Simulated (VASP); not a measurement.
# BN (P6_3mc) in VASP: notebook, part 2 of 2

VASP 6.6.1.

## Step 4: Single point, LDA

The input, INCAR:

```
SYSTEM = BN
PREC     = Accurate       ! precision mode
ENCUT    = 600            ! plane-wave cutoff, eV
EDIFF    = 1E-6           ! SCF threshold, eV
ISMEAR   = 0              ! smearing method
SIGMA    = 0.05           ! smearing width, eV
LREAL    = .False.        ! projectors in reciprocal space
LASPH    = .True.         ! aspherical terms in the spheres
NELM     = 120            ! most SCF steps
ALGO     = Normal         ! electronic algorithm
ISIF     = 2              ! what is computed and relaxed
LWAVE    = .False.        ! write WAVECAR
LCHARG   = .True.         ! write CHGCAR
GGA      = CA             ! functional
LELF     = .True.         ! ELF
LVHAR    = .True.       
NBANDS   = 16             ! bands
GGA_COMPAT= .False.
```

The input, KPOINTS:

```
Automatic mesh
0
Gamma
  12 12 6
  0 0 0
```

The input, POSCAR:

```
BN
1.0
    2.6135110804      0.0000000000      0.0000000000
   -1.3067555402      2.2633669887      0.0000000000
    0.0000000000      0.0000000000      3.8920407010
B N
2 2
Direct
    0.6666666667      0.3333333333      1.0176718777
    0.3333333333      0.6666666667      0.5176718777
    0.6666666667      0.3333333333      0.6252912690
    0.3333333333      0.6666666667      0.1252912690
```

Launch:

```sh
$ cat potpaw_LDA.64/B/POTCAR potpaw_LDA.64/N/POTCAR > POTCAR
$ mpirun -np 1 vasp_std > vasp.out
```

It took 20 s on 1 thread of Intel Xeon (Emerald Rapids), shared host; peak memory 0.15 GiB.

The run converged. Its results:

```
Free energy            : -38.1484 eV
Pressure               : 3.7 GPa
Largest force          : 1.305 eV/Å
Band gap on the k mesh : 4.99 eV (least direct gap 6.98 eV)
```

Forces in eV/Å, atoms in the order of the input:
```
B    0.000  0.000 -1.305
B    0.000  0.000 -1.305
N    0.000  0.000  1.305
N    0.000  0.000  1.305
```

Stress tensor (GPa, compression positive):
```
-29.27   0.00   0.00
  0.00 -29.27   0.00
  0.00   0.00  69.72
```

Levels at points of the mesh, in eV from the valence-band top:
```csv
k point,band 5,band 6,band 7,band 8,band 9,band 10,band 11,band 12
"(0.00, 0.00, 0.00)",-3.65,-0.77,-0.77,0.00,6.98,6.98,7.24,9.30
"(0.50, 0.00, 0.00)",-7.45,-6.41,-4.88,-2.61,4.99,8.34,10.38,11.05
"(0.00, 0.00, 0.50)",-2.38,-2.38,-2.38,-2.38,7.61,7.61,8.69,8.69
"(0.50, 0.00, 0.50)",-4.84,-4.84,-3.17,-3.17,5.96,5.96,10.09,10.09
```

Caveat: the cell differs from its parent crystal (atoms shifted along a free coordinate, c/a of the conventional cell at fixed volume 1.4892); the stress differs along the axes, from -29 to 70 GPa; forces of over 1 eV/Å act on the atoms, so gaps and moduli don't describe the material at rest.

## Step 5: Single point, LDA

The input, INCAR:

```
PREC = Accurate
ENCUT = 600
EDIFF = 1E-6
ISMEAR = 0
SIGMA = 0.05
LREAL = False
LASPH = True
NELM = 120
ALGO = Normal
ISIF = 2
LWAVE = False
LCHARG = False
NBANDS = 16
GGA_COMPAT = False
```

The input, KPOINTS:

```
regular mesh
0
Gamma
  12 12 6
```

The input, POSCAR:

```
BN
1.0
    2.5668493687      0.0000000000      0.0000000000
   -1.2834246844      2.2229567610      0.0000000000
    0.0000000000      0.0000000000      4.0348305227
B N
2 2
Direct
    0.6666666667      0.3333333333      1.0176718777
    0.3333333333      0.6666666667      0.5176718777
    0.6666666667      0.3333333333      0.6252912690
    0.3333333333      0.6666666667      0.1252912690
```

Potentials or basis: VASP PAW LDA potentials, release 64 (B, N).

Launch:

```sh
$ cat potpaw_LDA.64/B/POTCAR potpaw_LDA.64/N/POTCAR > POTCAR
$ mpirun -np 1 vasp_std > vasp.out
```

OUTCAR:

```text
PREC = Accurate
   ENCUT = 600
   EDIFF = 1E-6
   ISMEAR = 0
   LREAL = False
   LASPH = True
   NELM = 120
   ISIF = 2

 ion  position               nearest neighbor table
   1  0.667  0.333  0.018-   4 1.54   4 1.54   4 1.54   3 1.58
   2  0.333  0.667  0.518-   3 1.54   3 1.54   3 1.54   4 1.58
   3  0.667  0.333  0.625-   2 1.54   2 1.54   2 1.54   1 1.58
   4  0.333  0.667  0.125-   1 1.54   1 1.54   1 1.54   2 1.58

  LATTYP: Found a hexagonal cell.
 ALAT       =     2.5668493687
 C/A-ratio  =     1.5719000000

  Lattice vectors:

 A1 = (   2.5668493687,   0.0000000000,   0.0000000000)
 A2 = (  -1.2834246844,   2.2229567610,   0.0000000000)
 A3 = (   0.0000000000,   0.0000000000,   4.0348305227)

Analysis of symmetry for initial positions (statically):
=====================================================================
 Subroutine PRICEL returns:
 Original cell was already a primitive cell.

 Routine SETGRP: Setting up the symmetry group for a
 hexagonal supercell.

 Subroutine GETGRP returns: Found 12 space group operations
 (whereof  6 operations were pure point group operations)
 out of a pool of 24 trial point group operations.

The static configuration has the point symmetry C_3v.
 The point group associated with its full space group is C_6v.

Analysis of symmetry for dynamics (positions and initial velocities):
=====================================================================
 Subroutine PRICEL returns:
 Original cell was already a primitive cell.

 Routine SETGRP: Setting up the symmetry group for a
 hexagonal supercell.

 Subroutine GETGRP returns: Found 12 space group operations
 (whereof  6 operations were pure point group operations)
 out of a pool of 24 trial point group operations.

The dynamic configuration has the point symmetry C_3v.
 The point group associated with its full space group is C_6v.

 Subroutine INISYM returns: Found 12 space group operations
 (whereof  6 operations are pure point group operations),
 and found     1 'primitive' translations

----------------------------------------------------------------------------------------

                                     Primitive cell

  volume of cell :      23.0227

  direct lattice vectors                    reciprocal lattice vectors
     2.566849369  0.000000000  0.000000000     0.389582658  0.224925653  0.000000000
    -1.283424684  2.222956761  0.000000000     0.000000000  0.449851305  0.000000000
     0.000000000  0.000000000  4.034830523     0.000000000  0.000000000  0.247841884

  length of vectors
     2.566849369  2.566849369  4.034830523     0.449851305  0.449851305  0.247841884

  position of ions in fractional coordinates (direct lattice)
     0.666666667  0.333333333  0.017671878
     0.333333333  0.666666667  0.517671878
     0.666666667  0.333333333  0.625291269
     0.333333333  0.666666667  0.125291269

  ion indices of the primitive-cell ions
   primitive index   ion index
                 1           1
                 2           2
                 3           3
                 4           4

[... 26 lines left out ...]
 Following reciprocal coordinates:
            Coordinates               Weight
  0.000000  0.000000  0.000000      1.000000
  0.083333  0.000000  0.000000      6.000000
  0.166667  0.000000  0.000000      6.000000
  0.250000  0.000000  0.000000      6.000000
  0.333333  0.000000  0.000000      6.000000
  0.416667  0.000000  0.000000      6.000000
[... 16 lines left out ...]
  0.250000  0.000000  0.166667     12.000000
  0.333333  0.000000  0.166667     12.000000
 [... further k-points ...]
   k-points           NKPTS =     76   k-points in BZ     NKDIM =     76   number of bands    NBANDS=     16
   number of dos      NEDOS =    301   number of ions     NIONS =      4
   total plane-waves  NPLWV =  18432
   dimension x,y,z NGX =    24 NGY =   24 NGZ =   32
   dimension x,y,z NGXF=    48 NGYF=   48 NGZF=   64
   ions per type =               2   2
   NGX,Y,Z   is equivalent  to a cutoff of  15.54, 15.54, 13.18 a.u.
   NGXF,Y,Z  is equivalent  to a cutoff of  31.09, 31.09, 26.37 a.u.
 SYSTEM =  unknown system
   PREC   = accura    normal or accurate (medium, high low for compatibility)
   ISTART =      0    job   : 0-new  1-cont  2-samecut
   ICHARG =      2    charge: 1-file 2-atom 10-const
   ISPIN  =      1    spin polarized calculation?
   LNONCOLLINEAR =      F non collinear calculations
   LSORBIT =      F    spin-orbit coupling
   LASPH  =      T    aspherical Exc in radial PAW
   ENCUT  =  600.0 eV  44.10 Ry    6.64 a.u.   5.13  5.13  8.06*2*pi/ulx,y,z
   NELM   =    120;   NELMIN=  2; NELMDL= -5     # of ELM steps
   EDIFF  = 0.1E-05   stopping-criterion for ELM
   LREAL  =      F    real-space projection
   EDIFFG = 0.1E-04   stopping-criterion for IOM
   NSW    =      0    number of steps for IOM
   IBRION =     -1    ionic relax: 0-MD 1-quasi-New 2-CG
   NFREE  =      0    steps in history (QN), initial steepest desc. (CG)
   ISIF   =      2    stress and relaxation
   ISYM   =      2    0-nonsym 1-usesym 2-fastsym
   POTIM  = 0.5000    time-step for ionic-motion
   TEBEG  =    0.0;   TEEND  =   0.0 temperature during run
   PSTRESS=    0.0 pullay stress
   NELECT =      16.0000    total number of electrons
   NUPDOWN=      -1.0000    fix difference up-down
   EMIN   =  10.00;   EMAX   =-10.00  energy-range for DOS
   EFERMI =   0.00;   METHOD = LEGACY
   ISMEAR =     0;   SIGMA  =   0.05  broadening in eV -4-tet -1-fermi 0-gaus
   EFERMI_NEDOS =   21; number of points for ismear=-14 and -15
   IALGO  =     38    algorithm
   IMIX   =      4    mixing-type and parameters
     AMIX     =   0.40;   BMIX     =  1.00
     AMIX_MAG =   1.60;   BMIX_MAG =  1.00
  volume/ion in A,a.u.               =       5.76        38.84
  Fermi-wavevector in a.u.,A,eV,Ry     =   1.450093  2.740279 28.609928  2.102770
  Thomas-Fermi vector in A             =   2.567745
   LORBIT       =      0    0 simple, 1 ext, 2 COOP (PROOUT), +10 PAW based schemes
   GGA     = CA    functional components
   LHFCALC =     F    Hartree Fock is set to
   AEXX    =    0.0000 exact exchange contribution
   IVDW    =     0    specifies the selected vdW correction
   LEPSILON=     F    determine dielectric tensor
   LRPA    =     F    only Hartree local field effects (RPA)
 non-spin polarized calculation
 Gauss-broadening in eV      SIGMA  =   0.05
  energy-cutoff  :      600.00
  volume of cell :       23.02
 maximum number of plane-waves:       784
 NGX is ok and might be reduce to    24

 number of electron      16.0000001 magnetization

 Free energy of the ion-electron system (eV)
  ---------------------------------------------------
  ext. energy  EPLUGINS =         0.00000000
  ---------------------------------------------------
  free energy    TOTEN  =       -38.52401046 eV

  energy without entropy =      -38.52401046  energy(sigma->0) =      -38.52401046

 E-fermi :   8.7464     XC(G=0): -13.2176

 val. band max:        8.4327933696   @ k =   0.0000   0.0000   0.0000
 cond. band min:      13.7229664966   @ k =   0.3333   0.3333   0.0000
 fundamental gap:      5.2901731270
 Fermi energy:         8.7463984623

 k-point     1 :       0.0000    0.0000    0.0000
  band No.  band energies     occupation
      1     -12.6687      2.00000
      2      -7.7882      2.00000
      3      -3.0455      2.00000
      4       5.1305      2.00000
      5       5.1305      2.00000
      6       7.5333      2.00000
[... 433 lines left out ...]
      3      -1.2227      2.00000
      4       0.6228      2.00000
      5       1.8481      2.00000
      6       2.9669      2.00000
[... 8 lines left out ...]
     15      24.1293      0.00000
     16      24.3224      0.00000

 [... further k-points ...]

------------------------ aborting loop because EDIFF is reached ----------------------------------------

  FORCE on cell =-STRESS in cart. coord.  units (eV):
  Direction    XX          YY          ZZ          XY          YZ          ZX
  --------------------------------------------------------------------------------------
  -------------------------------------------------------------------------------------
  Total       -1.9707200     -1.9707200      4.7260279      0.0000000      0.0000000      0.0000000
  in kB     -137.1446327   -137.1446327    328.8896187      0.0000000      0.0000000      0.0000000
  external PRESSURE =      18.2001178 kB  Pullay stress =       0.0000000 kB

 VOLUME and BASIS-vectors are now :
 -----------------------------------------------------------------------------
  energy-cutoff  :      600.00
  volume of cell :       23.02
      direct lattice vectors                 reciprocal lattice vectors
     2.566849369  0.000000000  0.000000000     0.389582658  0.224925653  0.000000000
    -1.283424684  2.222956761  0.000000000     0.000000000  0.449851305  0.000000000
     0.000000000  0.000000000  4.034830523     0.000000000  0.000000000  0.247841884

 POSITION                                       TOTAL-FORCE (eV/Angst)
 -----------------------------------------------------------------------------------
      1.28342      0.74099      0.07130        -0.000000      0.000000     -1.570781
     -0.00000      1.48197      2.08872         0.000000     -0.000000     -1.570781
      1.28342      0.74099      2.52294         0.000000      0.000000      1.570781
     -0.00000      1.48197      0.50553        -0.000000     -0.000000      1.570781
 -----------------------------------------------------------------------------------
    total drift:                                0.000000      0.000000     -0.000166

  FREE ENERGIE OF THE ION-ELECTRON SYSTEM (eV)
  ---------------------------------------------------
  free  energy   TOTEN  =       -38.5240104618 eV

  energy  without entropy=      -38.5240104618  energy(sigma->0) =      -38.52401046
```

Run time: 16 s. Hardware: 1 thread of Intel Xeon 8481C, shared host; peak memory 0.15 GiB.

Results:

```yaml
Free_energy: -38.5240 eV
Pressure: 1.8 GPa
Largest_force: 1.571 eV/Å
Band_gap_on_the_k_mesh: 5.29 eV (least direct gap 7.45 eV)
```

Forces on the atoms (eV/Å):
```
B    0.000  0.000 -1.571
B    0.000  0.000 -1.571
N    0.000  0.000  1.571
N    0.000  0.000  1.571
```

Levels at points of the mesh, in eV from the valence-band top:
```csv
k point,band 5,band 6,band 7,band 8,band 9,band 10,band 11,band 12
"(0.00, 0.00, 0.00)",-3.30,-0.90,-0.90,0.00,7.45,7.45,8.28,8.84
"(0.50, 0.00, 0.00)",-7.45,-6.17,-4.76,-2.98,5.54,7.92,10.75,11.18
"(0.00, 0.00, 0.50)",-2.23,-2.23,-2.23,-2.23,8.32,8.32,9.01,9.01
"(0.50, 0.00, 0.50)",-4.82,-4.82,-3.53,-3.53,5.97,5.97,9.48,9.48
```

Caveat: the cell differs from its parent crystal (atoms shifted along a free coordinate, c/a of the conventional cell at fixed volume 1.5719); the stress differs along the axes, from -14 to 33 GPa; forces of over 1 eV/Å act on the atoms, so gaps and moduli don't describe the material at rest. A k mesh can miss the band edges.

## Step 6: Single point, LDA (5.76 Å³/atom, c/a of the conventional cell at fixed volume 1.3237)

The input, INCAR:

```
SYSTEM = BN
  PREC = Accurate
  ENCUT = 600
  EDIFF = 1E-6
  ISMEAR = 0
  SIGMA = 0.05
  LREAL = .FALSE.
  LASPH = .TRUE.
  NELM = 120
  ALGO = Normal
  ISIF = 2
  LWAVE = .FALSE.
  LCHARG = .FALSE.
  GGA = CA
  NBANDS = 16
  GGA_COMPAT = .FALSE.
```

The input, KPOINTS:

```
regular mesh
0
G
  12 12 6
  0 0 0
```

The input, POSCAR:

```
BN
1.0
    2.7181838759      0.0000000000      0.0000000000
   -1.3590919380      2.3540162887      0.0000000000
    0.0000000000      0.0000000000      3.5980599965
B N
2 2
Direct
    0.6666666667      0.3333333333      0.9997087310
    0.3333333333      0.6666666667      0.4997087310
    0.6666666667      0.3333333333      0.6252912690
    0.3333333333      0.6666666667      0.1252912690
```

Potentials or basis: VASP PAW LDA potentials, release 64 (B, N).

Launch:

```sh
$ cat potpaw_LDA.64/B/POTCAR potpaw_LDA.64/N/POTCAR > POTCAR
$ mpirun -np 1 vasp_std > vasp.out
```

It took 21 s on 1 thread of Intel Xeon 8481C, shared host; peak memory 0.15 GiB.

The run converged. Its results:

```
Free energy            : -36.0852 eV
Pressure               : 31.1 GPa
Largest force          : 3.652 eV/Å
Band gap on the k mesh : 4.22 eV (least direct gap 5.25 eV)
```

Forces on the atoms (eV/Å):
```
B    0.000  0.000  3.652
B    0.000  0.000  3.652
N    0.000  0.000 -3.652
N    0.000  0.000 -3.652
```

Stress tensor (GPa, compression positive):
```
-54.98   0.00   0.00
  0.00 -54.98   0.00
  0.00   0.00 203.40
```

Levels at points of the mesh, in eV from the valence-band top:
| k point | band 5 | band 6 | band 7 | band 8 | band 9 | band 10 | band 11 | band 12 |
| --- | --- | --- | --- | --- | --- | --- | --- | --- |
| (0.00, 0.00, 0.00) | -4.20 | -1.02 | 0.00 | 0.00 | 5.52 | 6.32 | 6.32 | 8.89 |
| (0.50, 0.00, 0.00) | -6.70 | -6.19 | -4.92 | -1.03 | 4.22 | 8.89 | 8.90 | 10.69 |
| (0.00, 0.00, 0.50) | -2.41 | -2.41 | -2.41 | -2.41 | 6.79 | 6.79 | 8.38 | 8.38 |
| (0.50, 0.00, 0.50) | -4.55 | -4.55 | -2.49 | -2.49 | 5.92 | 5.92 | 12.57 | 12.57 |

Caveat: the cell differs from its parent crystal (c/a of the conventional cell at fixed volume 1.3237); the stress differs along the axes, from -55 to 203 GPa; forces of over 1 eV/Å act on the atoms, so gaps and moduli don't describe the material at rest. A k mesh can miss the band edges.

## Step 7: Overview

| cell | gap on the mesh (eV) | pressure (GPa) | largest force (eV/Å) |
| --- | --- | --- | --- |
| a = 2.523, b = 2.523, c = 4.175 Å, angles 90.0, 90.0, 120.0°, 4 atoms, atomic positions A | 5.22 | 1.5 | 0.85 |
| a = 2.664, b = 2.664, c = 3.746 Å, angles 90.0, 90.0, 120.0°, 4 atoms, atomic positions A | 4.96 | 12.6 | 0.54 |
| a = 2.614, b = 2.614, c = 3.892 Å, angles 90.0, 90.0, 120.0°, 4 atoms, atomic positions B | 4.99 | 3.7 | 1.31 |
| a = 2.567, b = 2.567, c = 4.035 Å, angles 90.0, 90.0, 120.0°, 4 atoms, atomic positions B | 5.29 | 1.8 | 1.57 |
| a = 2.718, b = 2.718, c = 3.598 Å, angles 90.0, 90.0, 120.0°, 4 atoms, atomic positions C | 4.22 | 31.1 | 3.65 |

Alike in all rows: task single point; level LDA; potentials or basis VASP PAW LDA potentials, release 64 (B, N); no spin polarisation; k mesh 12 × 12 × 6; cutoff (eV) 600; smearing gaussian 0.05 eV.

Caveats: forces of over 1 eV/Å act on the atoms, so gaps and moduli don't describe the material at rest (at least some runs); the stress differs along the axes, from -44 to 126 GPa (at least some runs); the stress differs along the axes, from -29 to 70 GPa (at least some runs); the stress differs along the axes, from -14 to 33 GPa (at least some runs); the stress differs along the axes, from -55 to 203 GPa (at least some runs).

Total energies depend on the potentials used, so only differences within one code and one set of settings carry meaning.
